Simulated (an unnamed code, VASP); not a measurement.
One calculation of Ta4O, two programs

```xyz
5
Lattice="3.4359 0.0000 0.0000 0.0000 3.4359 0.0000 0.0000 0.0000 6.6360" Properties=species:S:1:pos:R:3 pbc="T T T"
Ta    0.0000    0.0000    3.3180
Ta    1.7179    1.7179    5.1954
Ta    1.7179    1.7179    1.4406
Ta    0.0000    0.0000    0.0000
O     1.7179    1.7179    3.3180
```

Alike in both runs: task single point; functional PBE; k mesh 16 × 16 × 8; occupations gaussian, width 0.15 eV; no spin polarisation.

|  | VASP | unnamed code |
| --- | --- | --- |
| version | VASP 6.6.1 | unnamed code |
| potentials or method | VASP PAW PBE potentials, release 64 (Ta_pv, O) | scalar-relativistic, plane waves, PAW |
| plane-wave cutoff (eV) | 520 | 420 |
| valence electrons in the cell | 50 | 58 |

|  | VASP | unnamed code | unnamed code less VASP |
| --- | --- | --- | --- |
| gap on the k mesh at the Fermi level (eV) | none | none | - |
| pressure (GPa) | 12.9 | 12.5 | -0.39 |
| traceless stress, the component that is largest in VASP (GPa) | 30.46 | 29.95 | -0.506 |
| rms of the force components (eV/Å) | 1.032 | 0.991 | -0.0404 |

Atom by atom the forces differ by 0.040 eV/Å (rms over components). A gap of «none» marks a metal or a gap that the smearing closes. VASP's potentials hold 50 valence electrons a cell and the unnamed code's 58, so a difference there can come from the potentials and not from the codes.

Neither program's run includes spin-orbit coupling.

Run times:

|  | VASP | unnamed code |
| --- | --- | --- |
| wall time | not given | 24 s |
| run on | 1 core | 1 thread |
| processor | Intel Xeon 6975P-C (Granite Rapids) | Arm Neoverse V2 |
| launch command | `mpirun -np 1 vasp_std > vasp.out` | `dft run input.yaml --threads 1 --pin off --max-ram 2560MiB --backend cpu --events-out ev --progress --plain --runs-dir out` |

Each time is that of a single run on a shared host, so it is rough. A run may also have computed things that aren't shown. The unnamed code was a development build.
